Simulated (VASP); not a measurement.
# AlN (P6_3mc) in VASP: settings compared

AlN is run at these levels: PBE-based screened hybrid with 35 % exact exchange, PBE-based screened hybrid with 20 % exact exchange; tasks: single point.

Everything below comes from runs of VASP 6.6.1. Logs are shortened: lines on timing, memory, paths and dates and some standing lists are left out, and cuts for length are marked.

### Step 1. The cell of the first run

Symmetry: P6_3mc, No. 186, hexagonal system. The conventional cell has a = 3.113 Å, b = 3.113 Å, c = 4.981 Å, α = 90.00°, β = 90.00°, γ = 120.00°. Within 2.5 Å of Al (site symmetry 3m) lie 4 N at 1.89 Å. N (site symmetry 3m) has 4 Al at 1.89 Å within 2.5 Å.

### Step 2. Single point, PBE-based screened hybrid with 35 % exact exchange

The input, POSCAR:

```
AlN
1.0
    3.1130000000      0.0000000000      0.0000000000
   -1.5565000000      2.6959370000      0.0000000000
    0.0000000000      0.0000000000      4.9810000000
Al N
2 2
Direct
    0.3333333333      0.6666666667      0.0000000000
    0.6666666667      0.3333333333      0.5000000000
    0.3333333333      0.6666666667      0.3800000000
    0.6666666667      0.3333333333      0.8800000000
```

The input, INCAR.step1:

```
SYSTEM = AlN
PREC = Accurate
ENCUT = 520
EDIFF = 1E-5
ISMEAR = 0
SIGMA = 0.01
LREAL = .False.
LASPH = .True.
NELM = 120
ALGO = Normal
ISIF = 2
LWAVE = .True.
LCHARG = .False.
NBANDS = 16
GGA = PE
GGA_COMPAT = .False.
```

The input, INCAR.step2:

```
SYSTEM = AlN
PREC = Accurate
ENCUT = 520
EDIFF = 1E-6
ISMEAR = 0
SIGMA = 0.01
LREAL = .False.
LASPH = .True.
NELM = 120
ALGO = Normal
ISIF = 2
LWAVE = .False.
LCHARG = .False.
GGA = PE
LHFCALC = .True.
AEXX = 0.35
HFSCREEN = 0.20786987370883472
PRECFOCK = Normal
NBANDS = 16
ISTART = 1
GGA_COMPAT = .False.
```

The input, KPOINTS:

```
Automatic mesh
0
Gamma
  3 3 2
  0 0 0
```

Potentials or basis: VASP PAW PBE potentials, release 64 (Al, N).

Command:

```console
> cat potpaw_PBE.64/Al/POTCAR potpaw_PBE.64/N/POTCAR > POTCAR
> cp INCAR.step1 INCAR
> mpirun -np 1 vasp_std > vasp.out
> cp INCAR.step2 INCAR
> mpirun -np 1 vasp_std > vasp.out
```

OUTCAR:

```text
SYSTEM = AlN
   PREC = Accurate
   ENCUT = 520
   EDIFF = 1E-6
   ISMEAR = 0
   LREAL = .False.
   LASPH = .True.
   NELM = 120
   ISIF = 2
   GGA = PE
   LHFCALC = .True.
   AEXX = 0.35
   HFSCREEN = 0.20786987370883472
   PRECFOCK = Normal
   ISTART = 1

 ion  position               nearest neighbor table
   1  0.333  0.667  0.000-   3 1.89   4 1.89   4 1.89   4 1.89   2 3.07   2 3.07   2 3.07   2 3.07
                             2 3.07   2 3.07
   2  0.667  0.333  0.500-   4 1.89   3 1.89   3 1.89   3 1.89   1 3.07   1 3.07   1 3.07   1 3.07
                             1 3.07   1 3.07
   3  0.333  0.667  0.380-   1 1.89   2 1.89   2 1.89   2 1.89
   4  0.667  0.333  0.880-   2 1.89   1 1.89   1 1.89   1 1.89

  LATTYP: Found a hexagonal cell.
 ALAT       =     3.1130000000
 C/A-ratio  =     1.6000642467

  Lattice vectors:

 A1 = (   3.1130000000,   0.0000000000,   0.0000000000)
 A2 = (  -1.5565000000,   2.6959370000,   0.0000000000)
 A3 = (   0.0000000000,   0.0000000000,   4.9810000000)

Analysis of symmetry for initial positions (statically):
=====================================================================
 Subroutine PRICEL returns:
 Original cell was already a primitive cell.

 Routine SETGRP: Setting up the symmetry group for a
 hexagonal supercell.

 Subroutine GETGRP returns: Found 12 space group operations
 (whereof  6 operations were pure point group operations)
 out of a pool of 24 trial point group operations.

The static configuration has the point symmetry C_3v.
 The point group associated with its full space group is C_6v.

Analysis of symmetry for dynamics (positions and initial velocities):
=====================================================================
 Subroutine PRICEL returns:
 Original cell was already a primitive cell.

 Routine SETGRP: Setting up the symmetry group for a
 hexagonal supercell.

 Subroutine GETGRP returns: Found 12 space group operations
 (whereof  6 operations were pure point group operations)
 out of a pool of 24 trial point group operations.

The dynamic configuration has the point symmetry C_3v.
 The point group associated with its full space group is C_6v.

 Subroutine INISYM returns: Found 12 space group operations
 (whereof  6 operations are pure point group operations),
 and found     1 'primitive' translations

----------------------------------------------------------------------------------------

                                     Primitive cell

  volume of cell :      41.8028

  direct lattice vectors                    reciprocal lattice vectors
     3.113000000  0.000000000  0.000000000     0.321233537  0.185464275  0.000000000
    -1.556500000  2.695937000  0.000000000     0.000000000  0.370928549  0.000000000
     0.000000000  0.000000000  4.981000000     0.000000000  0.000000000  0.200762899

  length of vectors
     3.113000000  3.112999929  4.981000000     0.370928541  0.370928549  0.200762899

  position of ions in fractional coordinates (direct lattice)
     0.333333333  0.666666667  0.000000000
     0.666666667  0.333333333  0.500000000
     0.333333333  0.666666667  0.380000000
     0.666666667  0.333333333  0.880000000

  ion indices of the primitive-cell ions
   primitive index   ion index
                 1           1
                 2           2
                 3           3
                 4           4

----------------------------------------------------------------------------------------

 KPOINTS: Automatic mesh

Automatic generation of k-mesh.
 Grid dimensions read from file:
 generate k-points for:    3    3    2

 Generating k-lattice:

  Cartesian coordinates                     Fractional coordinates (reciprocal lattice)
     0.107077846  0.061821425  0.000000000     0.333333333  0.000000000  0.000000000
     0.000000000  0.123642850  0.000000000     0.000000000  0.333333333  0.000000000
     0.000000000  0.000000000  0.100381450     0.000000000  0.000000000  0.500000000

  Length of vectors
     0.123642847  0.123642850  0.100381450

  Shift w.r.t. Gamma in fractional coordinates (k-lattice)
     0.000000000  0.000000000  0.000000000

 Subroutine IBZKPT returns following result:
 ===========================================

 Found      6 irreducible k-points:

 Following reciprocal coordinates:
            Coordinates               Weight
  0.000000  0.000000  0.000000      1.000000
  0.333333 -0.000000  0.000000      6.000000
  0.333333  0.333333  0.000000      2.000000
  0.000000  0.000000  0.500000      1.000000
  0.333333 -0.000000  0.500000      6.000000
  0.333333  0.333333  0.500000      2.000000
   k-points           NKPTS =      6   k-points in BZ     NKDIM =     18   number of bands    NBANDS=     16
   number of dos      NEDOS =    301   number of ions     NIONS =      4
   total plane-waves  NPLWV =  23040
   dimension x,y,z NGX =    24 NGY =   24 NGZ =   40
   dimension x,y,z NGXF=    48 NGYF=   48 NGZF=   80
   ions per type =               2   2
   NGX,Y,Z   is equivalent  to a cutoff of  12.82, 12.82, 13.35 a.u.
   NGXF,Y,Z  is equivalent  to a cutoff of  25.63, 25.63, 26.70 a.u.
 SYSTEM =  AlN
   PREC   = accura    normal or accurate (medium, high low for compatibility)
   ISTART =      1    job   : 0-new  1-cont  2-samecut
   ICHARG =      0    charge: 1-file 2-atom 10-const
   ISPIN  =      1    spin polarized calculation?
   LNONCOLLINEAR =      F non collinear calculations
   LSORBIT =      F    spin-orbit coupling
   LASPH  =      T    aspherical Exc in radial PAW
   ENCUT  =  520.0 eV  38.22 Ry    6.18 a.u.   5.79  5.79  9.26*2*pi/ulx,y,z
   NELM   =    120;   NELMIN=  2; NELMDL=  0     # of ELM steps
   EDIFF  = 0.1E-05   stopping-criterion for ELM
   LREAL  =      F    real-space projection
   EDIFFG = 0.1E-04   stopping-criterion for IOM
   NSW    =      0    number of steps for IOM
   IBRION =     -1    ionic relax: 0-MD 1-quasi-New 2-CG
   NFREE  =      0    steps in history (QN), initial steepest desc. (CG)
   ISIF   =      2    stress and relaxation
   ISYM   =      3    0-nonsym 1-usesym 2-fastsym
   POTIM  = 0.5000    time-step for ionic-motion
   TEBEG  =    0.0;   TEEND  =   0.0 temperature during run
   PSTRESS=    0.0 pullay stress
   NELECT =      16.0000    total number of electrons
   NUPDOWN=      -1.0000    fix difference up-down
   EMIN   =  10.00;   EMAX   =-10.00  energy-range for DOS
   EFERMI =   0.00;   METHOD = LEGACY
   ISMEAR =     0;   SIGMA  =   0.01  broadening in eV -4-tet -1-fermi 0-gaus
   EFERMI_NEDOS =   21; number of points for ismear=-14 and -15
   IALGO  =     38    algorithm
   IMIX   =      1    mixing-type and parameters
     AMIX     =   0.40;   BMIX     =  1.00
     AMIX_MAG =   1.60;   BMIX_MAG =  1.00
  volume/ion in A,a.u.               =      10.45        70.52
  Fermi-wavevector in a.u.,A,eV,Ry     =   1.188629  2.246183 19.222843  1.412839
  Thomas-Fermi vector in A             =   2.324754
   LORBIT       =      0    0 simple, 1 ext, 2 COOP (PROOUT), +10 PAW based schemes
   GGA     = PE    functional components
   LHFCALC =     T    Hartree Fock is set to
   PRECFOCK=normal    Normal, Fast or Accurate (Low or Medium for compatibility)
   ENCUT4O =  -1.0   cutoff for four orbital integrals eV
   NKREDX  =     1    reduce k-point grid by
   NKREDY  =     1    reduce k-point grid by
   NKREDZ  =     1    reduce k-point grid by
   AEXX    =    0.3500 exact exchange contribution
   HFSCREEN=    0.2079 screening length (either q_TF or 0.3 A-1)
   HFSCREENC=   0.2079 screening length for correlation (either q_TF or 0.3 A-1)
   ENCUTFOCK=  -1.0 apply spherical cutoff to Coloumb kernel
   IVDW    =     0    specifies the selected vdW correction
   LEPSILON=     F    determine dielectric tensor
   LRPA    =     F    only Hartree local field effects (RPA)
 non-spin polarized calculation
 Gauss-broadening in eV      SIGMA  =   0.01
  energy-cutoff  :      520.00
  volume of cell :       41.80
 maximum number of plane-waves:      1152
 NGX is ok and might be reduce to    24

 number of electron      15.9999997 magnetization

 Free energy of the ion-electron system (eV)
  ---------------------------------------------------
  ext. energy  EPLUGINS =         0.00000000
  ---------------------------------------------------
  free energy    TOTEN  =       -36.87965045 eV

  energy without entropy =      -36.87965045  energy(sigma->0) =      -36.87965045

 E-fermi :   4.9521     XC(G=0):  -8.2211

 val. band max:        4.8801403212   @ k =   0.0000   0.0000   0.0000
 cond. band min:      11.0416768433   @ k =   0.0000   0.0000   0.0000
 fundamental gap:      6.1615365220
 Fermi energy:         4.9520714596

 k-point     1 :       0.0000    0.0000    0.0000
  band No.  band energies     occupation
      1     -12.3959      2.00000
      2     -10.0393      2.00000
      3      -1.8208      2.00000
      4       3.8705      2.00000
      5       3.8705      2.00000
      6       4.6274      2.00000
[... 8 lines left out ...]
     15      20.4649      0.00000
     16      20.4649      0.00000

 k-point     2 :       0.3333   -0.0000    0.0000
  band No.  band energies     occupation
      1     -11.0322      2.00000
      2      -9.4719      2.00000
      3      -0.1361      2.00000
      4      -0.0469      2.00000
      5       1.2004      2.00000
      6       2.7646      2.00000
[... 8 lines left out ...]
     15      19.5260      0.00000
     16      21.9400      0.00000

 k-point     3 :       0.3333    0.3333    0.0000
  band No.  band energies     occupation
      1      -9.6596      2.00000
      2      -9.6596      2.00000
      3      -0.4548      2.00000
      4       0.6667      2.00000
      5       0.6667      2.00000
      6       2.1456      2.00000
[... 8 lines left out ...]
     15      20.4728      0.00000
     16      22.1733      0.00000

 k-point     4 :       0.0000    0.0000    0.5000
  band No.  band energies     occupation
      1     -11.4167      2.00000
      2     -11.4167      2.00000
      3       1.1974      2.00000
      4       1.1974      2.00000
      5       4.2371      2.00000
      6       4.2371      2.00000
[... 8 lines left out ...]
     15      18.6061      0.00000
     16      18.6061      0.00000

 k-point     5 :       0.3333   -0.0000    0.5000
  band No.  band energies     occupation
      1     -10.3151      2.00000
      2     -10.3151      2.00000
      3      -0.4176      2.00000
      4      -0.4176      2.00000
      5       3.1406      2.00000
      6       3.1406      2.00000
[... 8 lines left out ...]
     15      20.5331      0.00000
     16      20.5331      0.00000

 k-point     6 :       0.3333    0.3333    0.5000
  band No.  band energies     occupation
      1      -9.6116      2.00000
      2      -9.6116      2.00000
      3      -0.5308      2.00000
      4      -0.5308      2.00000
      5       0.6184      2.00000
      6       0.6184      2.00000
[... 8 lines left out ...]
     15      21.0856      0.00000
     16      21.0856      0.00000

------------------------ aborting loop because EDIFF is reached ----------------------------------------

  FORCE on cell =-STRESS in cart. coord.  units (eV):
  Direction    XX          YY          ZZ          XY          YZ          ZX
  --------------------------------------------------------------------------------------
  -------------------------------------------------------------------------------------
  Total       -1.0180058     -1.0180057     -1.0109099      0.0000000      0.0000000      0.0000000
  in kB      -39.0171389    -39.0171365    -38.7451742      0.0000000      0.0000000      0.0000000
  external PRESSURE =     -38.9264832 kB  Pullay stress =       0.0000000 kB

 VOLUME and BASIS-vectors are now :
 -----------------------------------------------------------------------------
  energy-cutoff  :      520.00
  volume of cell :       41.80
      direct lattice vectors                 reciprocal lattice vectors
     3.113000000  0.000000000  0.000000000     0.321233537  0.185464275  0.000000000
    -1.556500000  2.695937000  0.000000000     0.000000000  0.370928549  0.000000000
     0.000000000  0.000000000  4.981000000     0.000000000  0.000000000  0.200762899

 POSITION                                       TOTAL-FORCE (eV/Angst)
 -----------------------------------------------------------------------------------
     -0.00000      1.79729      0.00000        -0.000000     -0.000000     -0.191445
      1.55650      0.89865      2.49050         0.000000      0.000000     -0.191445
     -0.00000      1.79729      1.89278        -0.000000      0.000000      0.191445
      1.55650      0.89865      4.38328         0.000000     -0.000000      0.191445
 -----------------------------------------------------------------------------------
    total drift:                               -0.000000     -0.000000      0.000284

  FREE ENERGIE OF THE ION-ELECTRON SYSTEM (eV)
  ---------------------------------------------------
  free  energy   TOTEN  =       -36.8796504483 eV

  energy  without entropy=      -36.8796504483  energy(sigma->0) =      -36.87965045
```

Wall time 90 s (1 thread of Intel Xeon 8481C, shared host); peak memory 0.24 GiB.

What came out:

```yaml
Free_energy: -36.8797 eV
Pressure: -3.9 GPa
Largest_force: 0.191 eV/Å
Band_gap_on_the_k_mesh: 6.16 eV
```

Forces on the atoms (eV/Å):
```
Al   0.000  0.000 -0.191
Al   0.000  0.000 -0.191
N    0.000  0.000  0.191
N    0.000  0.000  0.191
```

Caveat: the k points lie up to 0.78 Å⁻¹ apart; the PAW data sets were made with another functional, which shifts forces and pressure a little.

### Step 3. Single point, PBE-based screened hybrid with 20 % exact exchange

POSCAR is that of step 2.

The input, INCAR.step1:

```
SYSTEM = AlN
  PREC = Accurate
  ENCUT = 520
  EDIFF = 1E-5
  ISMEAR = 0
  SIGMA = 0.01
  LREAL = .FALSE.
  LASPH = .TRUE.
  NELM = 120
  ALGO = Normal
  ISIF = 2
  LWAVE = .TRUE.
  LCHARG = .FALSE.
  NBANDS = 16
  GGA = PE
  GGA_COMPAT = .FALSE.
```

The input, INCAR.step2:

```
SYSTEM = AlN
  PREC = Accurate
  ENCUT = 520
  EDIFF = 1E-6
  ISMEAR = 0
  SIGMA = 0.01
  LREAL = .FALSE.
  LASPH = .TRUE.
  NELM = 120
  ALGO = Normal
  ISIF = 2
  LWAVE = .FALSE.
  LCHARG = .FALSE.
  GGA = PE
  LHFCALC = .TRUE.
  AEXX = 0.2
  HFSCREEN = 0.20786987370883472
  PRECFOCK = Normal
  NBANDS = 16
  ISTART = 1
  GGA_COMPAT = .FALSE.
```

The input, KPOINTS:

```
regular mesh
0
G
  3 3 2
  0 0 0
```

Potentials or basis: VASP PAW PBE potentials, release 64 (Al, N).

Command:

```console
> cat potpaw_PBE.64/Al/POTCAR potpaw_PBE.64/N/POTCAR > POTCAR
> cp INCAR.step1 INCAR
> mpirun -np 1 vasp_std > vasp.out
> cp INCAR.step2 INCAR
> mpirun -np 1 vasp_std > vasp.out
```

Run time: 83 s. Hardware: 1 thread of Intel Xeon (Emerald Rapids), shared host; peak memory 0.25 GiB.

It converged, with:

| Item | Value |
| --- | --- |
| Free energy | -33.6966 eV |
| Pressure | -0.7 GPa |
| Largest force | 0.196 eV/Å |
| Band gap on the k mesh | 5.31 eV |

Forces on the atoms (eV/Å):
```
Al   0.000  0.000 -0.196
Al   0.000  0.000 -0.196
N    0.000  0.000  0.196
N    0.000  0.000  0.196
```

Stress tensor (GPa, compression positive):
```
-0.71  0.00  0.00
 0.00 -0.71  0.00
 0.00  0.00 -0.81
```

Levels at points of the mesh, in eV from the valence-band top:
| k point | band 6 | band 7 | band 8 | band 9 | band 10 | band 11 |
| --- | --- | --- | --- | --- | --- | --- |
| (0.00, 0.00, 0.00) | -0.22 | -0.22 | 0.00 | 5.31 | 7.82 | 12.09 |
| (0.00, 0.00, 0.50) | -0.59 | -0.59 | -0.59 | 7.65 | 7.65 | 11.65 |

Caveat: the k points lie up to 0.78 Å⁻¹ apart; the PAW data sets were made with another functional, which shifts forces and pressure a little.
